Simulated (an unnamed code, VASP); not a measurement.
## One calculation of Au, two programs

The input INCAR:

```
SYSTEM = Au
PREC = Accurate
ENCUT = 520
EDIFF = 1E-7
ISMEAR = 0
SIGMA = 0.15
LREAL = .FALSE.
LASPH = .TRUE.
NELM = 60
ALGO = Fast
ISIF = 2
LWAVE = .FALSE.
LCHARG = .FALSE.
GGA = PS
NBANDS = 12
```

Contents of KPOINTS:

```
Automatic mesh
0
G
  22 22 22
  0 0 0
```

Contents of POSCAR:

```
Au
1.0
   -1.4477578232      1.4477578232      2.1716367348
    1.4477578232     -1.4477578232      2.1716367348
    1.4477578232      1.4477578232     -2.1716367348
Au
1
Direct
    0.0000000000      0.0000000000      0.0000000000
```

Input for the unnamed code:

```yaml
crystal:
  lattice:
    - [-1.4477578232, 1.4477578232, 2.1716367348]
    - [1.4477578232, -1.4477578232, 2.1716367348]
    - [1.4477578232, 1.4477578232, -2.1716367348]
  atoms:
    - { symbol: Au, position: [0.0, 0.0, 0.0] }
basis:
  ecutwfc: 420
kpoints:
  mp_grid: { grid: [22, 22, 22] }
hamiltonian:
  xc: pbesol
scf:
  occupations: { method: gaussian, width: 0.15 }
output:
  forces: true
  stress: true
  eigenvalues: true
```

Alike in both runs: task single point; functional PBEsol; k mesh 22 × 22 × 22; occupations gaussian, width 0.15 eV; no spin polarisation.

|  | VASP | unnamed code |
| --- | --- | --- |
| version | VASP 6.6.1 | unnamed code |
| potentials or method | VASP PAW PBE potentials, release 64 (Au) | scalar-relativistic, plane waves, PAW |
| plane-wave cutoff (eV) | 520 | 420 |
| valence electrons in the cell | 11 | 19 |

|  | VASP | unnamed code | unnamed code less VASP |
| --- | --- | --- | --- |
| gap on the k mesh at the Fermi level (eV) | none | none | - |
| pressure (GPa) | -9.8 | -9.6 | +0.20 |
| traceless stress, the component that is largest in VASP (GPa) | -1.12 | -1.11 | +0.010 |

VASP's potentials were made for PBE, not for PBEsol. A gap of «none» marks a metal or a gap that the smearing closes. The functional is the same, so the differences come from potentials, cutoffs and numerics. VASP's potentials hold 11 valence electrons a cell and the unnamed code's 19, so a difference there can come from the potentials and not from the codes.

Spin-orbit coupling is off throughout.

How long it took:

|  | unnamed code | VASP |
| --- | --- | --- |
| wall time | 21 s | not given |
| run on | 1 thread | 1 core |
| processor | Intel Xeon at 2.5 GHz (Skylake/Cascade Lake) | Intel Xeon 8259CL |
| launch command | `dft run input.yaml --threads 1 --pin off --max-ram 2560MiB --backend cpu --events-out ev --progress --plain --runs-dir out` | `mpirun -np 1 vasp_std > vasp.out` |

Each run was timed once on a shared host, so it is rough. A run may also have computed things that aren't shown. The unnamed code was a development build. These times show the scale of the cost.
